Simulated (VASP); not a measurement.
# SiRu2 (I4/mcm) in VASP: single point with r2SCAN

Aim: the single point of SiRu2 with r2SCAN.

Program: VASP 6.6.1. These are calculated values, not measurements. Logs are shortened: lines on timing, memory, paths and dates and some standing lists are left out, and cuts for length are marked.

## (1) The cell of the first run

It takes space group I4/mcm (No. 140, tetragonal). The conventional cell has a = 5.689 Å, b = 5.689 Å, c = 4.841 Å, α = 90.00°, β = 90.00°, γ = 90.00°. Within 3.2 Å of Ru (site symmetry m2m) lie 4 Si at 2.46 Å and 11 Ru at 2.54 to 3.03 Å. Si (site symmetry 422) has 2 Si at 2.42 Å and 8 Ru at 2.46 Å within 3.2 Å.

## (2) Single point, r2SCAN

Input file POSCAR:

```
SiRu2
1.0
   -2.8444652640      2.8444652640      2.4204625975
    2.8444652640     -2.8444652640      2.4204625975
    2.8444652640      2.8444652640     -2.4204625975
Ru Si
4 2
Direct
    0.8419666319      0.6580333681      0.5000000000
    0.3419666319      0.8419666319      0.1839332639
    0.1580333681      0.3419666319      0.5000000000
    0.6580333681      0.1580333681      0.8160667361
    0.7500000000      0.7500000000      0.0000000000
    0.2500000000      0.2500000000      0.0000000000
```

Input file INCAR.step1:

```
SYSTEM = SiRu2
PREC = Accurate ; ENCUT = 520
ISMEAR = 0 ; SIGMA = 0.1
LREAL = .FALSE. ; LASPH = .TRUE.
NELM = 80 ; NBANDS = 41
GGA = PE ; ALGO = Normal
EDIFF = 1E-4 ; LWAVE = .TRUE.
LCHARG = .FALSE.
```

Input file INCAR.step2:

```
SYSTEM = SiRu2
PREC = Accurate ; ENCUT = 520
EDIFF = 1E-7 ; ISMEAR = 0
SIGMA = 0.1 ; LREAL = .FALSE.
LASPH = .TRUE. ; NELM = 80
ALGO = Normal ; ISIF = 2
LWAVE = .FALSE. ; LCHARG = .FALSE.
METAGGA = R2SCAN ; LMIXTAU = .TRUE.
NBANDS = 41 ; ISTART = 1
```

Input file KPOINTS:

```
regular mesh
0
G
  10 10 10
  0 0 0
```

Potentials or basis: VASP PAW PBE potentials, release 64 (Ru_pv, Si).

On the command line:

```
$ cat potpaw_PBE.64/Ru_pv/POTCAR potpaw_PBE.64/Si/POTCAR > POTCAR
$ cp INCAR.step1 INCAR
$ mpirun -np 1 vasp_std > vasp.out
$ cp INCAR.step2 INCAR
$ mpirun -np 1 vasp_std > vasp.out
```

OUTCAR:

```text
SYSTEM = SiRu2
   PREC = Accurate
   ENCUT = 520
   EDIFF = 1E-7
   ISMEAR = 0
   LREAL = .FALSE.
   LASPH = .TRUE.
   NELM = 80
   ISIF = 2
   METAGGA = R2SCAN
   ISTART = 1

 ion  position               nearest neighbor table
   1  0.842  0.658  0.500-   6 2.46   5 2.46   5 2.46   6 2.46   3 2.54   3 2.84   3 2.84   2 3.02
                             4 3.02   4 3.02   2 3.02   2 3.03   4 3.03   2 3.03   4 3.03
   2  0.342  0.842  0.184-   6 2.46   5 2.46   5 2.46   6 2.46   4 2.54   4 2.84   4 2.84   3 3.02
                             1 3.02   1 3.02   3 3.02   1 3.03   3 3.03   1 3.03   3 3.03
   3  0.158  0.342  0.500-   5 2.46   6 2.46   6 2.46   5 2.46   1 2.54   1 2.84   1 2.84   2 3.02
                             4 3.02   4 3.02   2 3.02   2 3.03   4 3.03   4 3.03   2 3.03
   4  0.658  0.158  0.816-   6 2.46   5 2.46   5 2.46   6 2.46   2 2.54   2 2.84   2 2.84   3 3.02
                             1 3.02   1 3.02   3 3.02   1 3.03   3 3.03   1 3.03   3 3.03
   5  0.750  0.750  0.000-   6 2.42   6 2.42   3 2.46   1 2.46   3 2.46   1 2.46   2 2.46   4 2.46
                             4 2.46   2 2.46
   6  0.250  0.250  0.000-   5 2.42   5 2.42   1 2.46   3 2.46   1 2.46   3 2.46   4 2.46   2 2.46
                             4 2.46   2 2.46

  LATTYP: Found a body centered tetragonal cell.
 ALAT       =     5.6889305280
 C/A-ratio  =     0.8509376536

  Lattice vectors:

 A1 = (  -2.8444652640,   2.8444652640,   2.4204625975)
 A2 = (   2.8444652640,  -2.8444652640,   2.4204625975)
 A3 = (   2.8444652640,   2.8444652640,  -2.4204625975)

Analysis of symmetry for initial positions (statically):
=====================================================================
 Subroutine PRICEL returns:
 Original cell was already a primitive cell.

 Routine SETGRP: Setting up the symmetry group for a
 body centered tetragonal supercell.

 Subroutine GETGRP returns: Found 16 space group operations
 (whereof  8 operations were pure point group operations)
 out of a pool of 16 trial point group operations.

The static configuration has the point symmetry C_4h.
 The point group associated with its full space group is D_4h.

Analysis of symmetry for dynamics (positions and initial velocities):
=====================================================================
 Subroutine PRICEL returns:
 Original cell was already a primitive cell.

 Routine SETGRP: Setting up the symmetry group for a
 body centered tetragonal supercell.

 Subroutine GETGRP returns: Found 16 space group operations
 (whereof  8 operations were pure point group operations)
 out of a pool of 16 trial point group operations.

The dynamic configuration has the point symmetry C_4h.
 The point group associated with its full space group is D_4h.

 Subroutine INISYM returns: Found 16 space group operations
 (whereof  8 operations are pure point group operations),
 and found     1 'primitive' translations

----------------------------------------------------------------------------------------

                                     Primitive cell

  volume of cell :      78.3357

  direct lattice vectors                    reciprocal lattice vectors
    -2.844465264  2.844465264  2.420462597     0.000000000  0.175779963  0.206572083
     2.844465264 -2.844465264  2.420462597     0.175779963  0.000000000  0.206572083
     2.844465264  2.844465264 -2.420462597     0.175779963  0.175779963  0.000000000

  length of vectors
     4.694742215  4.694742215  4.694742215     0.271239048  0.271239048  0.248590408

  position of ions in fractional coordinates (direct lattice)
     0.841966632  0.658033368  0.500000000
     0.341966632  0.841966632  0.183933264
     0.158033368  0.341966632  0.500000000
     0.658033368  0.158033368  0.816066736
     0.750000000  0.750000000  0.000000000
     0.250000000  0.250000000  0.000000000

  ion indices of the primitive-cell ions
   primitive index   ion index
                 1           1
                 2           2
                 3           3
                 4           4
                 5           5
                 6           6

----------------------------------------------------------------------------------------

 KPOINTS: regular mesh

Automatic generation of k-mesh.
 Grid dimensions read from file:
 generate k-points for:   10   10   10

 Generating k-lattice:

  Cartesian coordinates                     Fractional coordinates (reciprocal lattice)
     0.000000000  0.017577996  0.020657208     0.100000000  0.000000000  0.000000000
     0.017577996  0.000000000  0.020657208     0.000000000  0.100000000  0.000000000
     0.017577996  0.017577996  0.000000000     0.000000000  0.000000000  0.100000000

  Length of vectors
     0.027123905  0.027123905  0.024859041

  Shift w.r.t. Gamma in fractional coordinates (k-lattice)
     0.000000000  0.000000000  0.000000000

 Subroutine IBZKPT returns following result:
 ===========================================

 Found    102 irreducible k-points:

 Following reciprocal coordinates:
            Coordinates               Weight
  0.000000  0.000000  0.000000      1.000000
  0.100000  0.000000 -0.000000      8.000000
  0.200000  0.000000 -0.000000      8.000000
  0.300000  0.000000 -0.000000      8.000000
  0.400000  0.000000 -0.000000      8.000000
  0.500000  0.000000  0.000000      4.000000
[... 16 lines left out ...]
  0.300000  0.300000 -0.000000      8.000000
  0.400000  0.300000  0.000000     16.000000
 [... further k-points ...]
   k-points           NKPTS =    102   k-points in BZ     NKDIM =    102   number of bands    NBANDS=     41
   number of dos      NEDOS =    301   number of ions     NIONS =      6
   total plane-waves  NPLWV =  46656
   dimension x,y,z NGX =    36 NGY =   36 NGZ =   36
   dimension x,y,z NGXF=    72 NGYF=   72 NGZF=   72
   ions per type =               4   2
   NGX,Y,Z   is equivalent  to a cutoff of  12.75, 12.75, 12.75 a.u.
   NGXF,Y,Z  is equivalent  to a cutoff of  25.50, 25.50, 25.50 a.u.
 SYSTEM =  SiRu2
   PREC   = accura    normal or accurate (medium, high low for compatibility)
   ISTART =      1    job   : 0-new  1-cont  2-samecut
   ICHARG =      0    charge: 1-file 2-atom 10-const
   ISPIN  =      1    spin polarized calculation?
   LNONCOLLINEAR =      F non collinear calculations
   LSORBIT =      F    spin-orbit coupling
   LASPH  =      T    aspherical Exc in radial PAW
   ENCUT  =  520.0 eV  38.22 Ry    6.18 a.u.   8.73  8.73  8.73*2*pi/ulx,y,z
   NELM   =     80;   NELMIN=  2; NELMDL=  0     # of ELM steps
   EDIFF  = 0.1E-06   stopping-criterion for ELM
   LREAL  =      F    real-space projection
   EDIFFG = 0.1E-05   stopping-criterion for IOM
   NSW    =      0    number of steps for IOM
   IBRION =     -1    ionic relax: 0-MD 1-quasi-New 2-CG
   NFREE  =      0    steps in history (QN), initial steepest desc. (CG)
   ISIF   =      2    stress and relaxation
   ISYM   =      2    0-nonsym 1-usesym 2-fastsym
   POTIM  = 0.5000    time-step for ionic-motion
   TEBEG  =    0.0;   TEEND  =   0.0 temperature during run
   PSTRESS=    0.0 pullay stress
   NELECT =      64.0000    total number of electrons
   NUPDOWN=      -1.0000    fix difference up-down
   EMIN   =  10.00;   EMAX   =-10.00  energy-range for DOS
   EFERMI =   0.00;   METHOD = LEGACY
   ISMEAR =     0;   SIGMA  =   0.10  broadening in eV -4-tet -1-fermi 0-gaus
   EFERMI_NEDOS =   21; number of points for ismear=-14 and -15
   IALGO  =     38    algorithm
   IMIX   =      4    mixing-type and parameters
     AMIX     =   0.40;   BMIX     =  1.00
     AMIX_MAG =   1.60;   BMIX_MAG =  1.00
  volume/ion in A,a.u.               =      13.06        88.11
  Fermi-wavevector in a.u.,A,eV,Ry     =   1.530435  2.892103 31.867999  2.342232
  Thomas-Fermi vector in A             =   2.637918
   LORBIT       =      0    0 simple, 1 ext, 2 COOP (PROOUT), +10 PAW based schemes
   METAGGA = R2SCAN    functional components
   LHFCALC =     F    Hartree Fock is set to
   AEXX    =    0.0000 exact exchange contribution
   IVDW    =     0    specifies the selected vdW correction
   LEPSILON=     F    determine dielectric tensor
   LRPA    =     F    only Hartree local field effects (RPA)
 non-spin polarized calculation
 Gauss-broadening in eV      SIGMA  =   0.10
  energy-cutoff  :      520.00
  volume of cell :       78.34
 maximum number of plane-waves:      2128
   NGX = 17   NGY = 17   NGZ = 17

 number of electron      63.9999995 magnetization

 Free energy of the ion-electron system (eV)
  ---------------------------------------------------
  ext. energy  EPLUGINS =         0.00000000
  ---------------------------------------------------
  free energy    TOTEN  =      -121.02704110 eV

  energy without entropy =     -120.99580875  energy(sigma->0) =     -121.01142492

 E-fermi :  12.4635     XC(G=0): -14.5184

 val. band max:       12.4576803388   @ k =  -0.3000   0.5000   0.2000
 cond. band min:      12.4673554879   @ k =  -0.2000  -0.4000   0.1000
 fundamental gap:      0.0096751492
 Fermi energy:        12.4635085212

 k-point     1 :       0.0000    0.0000    0.0000
  band No.  band energies     occupation
      1     -32.0441      2.00000
      2     -31.9744      2.00000
      3     -31.7718      2.00000
      4     -31.7718      2.00000
      5     -31.6672      2.00000
      6     -31.6644      2.00000
[... 33 lines left out ...]
     40      17.0414      0.00000
     41      17.1864      0.00000

 k-point     2 :       0.1000    0.0000   -0.0000
  band No.  band energies     occupation
      1     -32.0465      2.00000
      2     -31.9748      2.00000
      3     -31.7840      2.00000
      4     -31.7727      2.00000
      5     -31.6586      2.00000
      6     -31.6514      2.00000
[... 957 lines left out ...]
     40      18.6072      0.00000
     41      18.8959      0.00000

 k-point    24 :       0.4000    0.3000    0.0000
  band No.  band energies     occupation
      1     -32.0463      2.00000
      2     -31.9597      2.00000
      3     -31.8194      2.00000
      4     -31.7070      2.00000
      5     -31.6969      2.00000
      6     -31.5942      2.00000
[... 33 lines left out ...]
     40      18.5541      0.00000
     41      19.3881      0.00000

 [... further k-points ...]

------------------------ aborting loop because EDIFF is reached ----------------------------------------

  FORCE on cell =-STRESS in cart. coord.  units (eV):
  Direction    XX          YY          ZZ          XY          YZ          ZX
  --------------------------------------------------------------------------------------
  -------------------------------------------------------------------------------------
  Total        0.4154295      0.4154295      0.3597481      0.0000000     -0.0000000      0.0000000
  in kB        8.4966610      8.4966610      7.3578253      0.0000000     -0.0000000      0.0000000
  external PRESSURE =       8.1170491 kB  Pullay stress =       0.0000000 kB

 VOLUME and BASIS-vectors are now :
 -----------------------------------------------------------------------------
  energy-cutoff  :      520.00
  volume of cell :       78.34
      direct lattice vectors                 reciprocal lattice vectors
    -2.844465264  2.844465264  2.420462597     0.000000000  0.175779963  0.206572083
     2.844465264 -2.844465264  2.420462597     0.175779963  0.000000000  0.206572083
     2.844465264  2.844465264 -2.420462597     0.175779963  0.175779963  0.000000000

 POSITION                                       TOTAL-FORCE (eV/Angst)
 -----------------------------------------------------------------------------------
      0.89904      1.94542      2.42046         0.007627     -0.007627     -0.000000
      1.94542     -0.89904      2.42046        -0.007627     -0.007627     -0.000000
      1.94542      0.89904      0.00000        -0.007627      0.007627      0.000000
      0.89904      3.74351      0.00000         0.007627      0.007627      0.000000
      0.00000      0.00000      3.63069         0.000000      0.000000      0.000000
      0.00000      0.00000      1.21023         0.000000      0.000000      0.000000
 -----------------------------------------------------------------------------------
    total drift:                                0.000000      0.000000      0.000000

  FREE ENERGIE OF THE ION-ELECTRON SYSTEM (eV)
  ---------------------------------------------------
  free  energy   TOTEN  =      -121.0270410968 eV

  energy  without entropy=     -120.9958087511  energy(sigma->0) =     -121.01142492
```

Wall time 21 min (1 thread of Intel Xeon 8259CL, shared host); peak memory 0.39 GiB.

Results:

```yaml
Free_energy: -121.0270 eV
Pressure: 0.8 GPa
Largest_force: 0.011 eV/Å
Band_gap_on_the_k_mesh: zero (bands 32 and 33 overlap by 0.85 eV)
```

Forces in eV/Å, atoms in the order of the input:
```
Ru   0.008 -0.008  0.000
Ru  -0.008 -0.008  0.000
Ru  -0.008  0.008  0.000
Ru   0.008  0.008  0.000
Si   0.000  0.000  0.000
Si   0.000  0.000  0.000
```

Stress tensor (GPa, compression positive):
```
0.85 0.00 0.00
0.00 0.85 0.00
0.00 0.00 0.74
```

Caveat: the PAW data sets were made with another functional, which shifts forces and pressure a little.
